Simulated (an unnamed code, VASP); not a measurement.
Os: VASP beside the unnamed code

```
Os
1.0
     2.73938    0.00000    0.00000
    -1.36969    2.37237    0.00000
     0.00000    0.00000    4.31382
Os
2
Direct
  0.33333 0.66667 0.25000
  0.66667 0.33333 0.75000
```

Alike in both runs: task single point; functional r2SCAN; k mesh 13 × 13 × 7; occupations methfessel-paxton of order 1, width 0.3 eV; no spin polarisation.

|  | VASP | unnamed code |
| --- | --- | --- |
| version | VASP 6.6.1 | unnamed code |
| potentials or method | VASP PAW PBE potentials, release 64 (Os_sv_GW) | plane waves (500 eV) with PAW, scalar-relativistic |
| plane-wave cutoff (eV) | 620 | 500 |
| valence electrons in the cell | 32 | 32 |

VASP gave:

```
pressure (GPa)                                                : -1.0
traceless stress, the component that is largest in VASP (GPa) : -0.15
```

Problem. Estimate the unnamed code's values.

Solution. Pressure (GPa): -0.2; traceless stress, the component that is largest in VASP (GPa): -0.15.

VASP's potentials were made for PBE, not for r2SCAN.

Spin-orbit coupling is off throughout.

Cost of the runs:

|  | VASP | unnamed code |
| --- | --- | --- |
| wall time | not given | 2.6 s |
| run on | 1 core | 2 threads |
| processor | Intel Xeon Platinum 8259CL (Skylake/Cascade Lake) | Arm Neoverse V2 |
| launch command | `mpirun -np 1 vasp_std > vasp.out` | `dft run input.yaml --threads 2 --pin off --max-ram 5120MiB --backend cpu --events-out ev --progress --plain --runs-dir out` |

Each time is that of a single run on a shared host, so it is rough. A run may also have computed things that aren't shown. The unnamed code was a development build. These times show the scale of the cost.
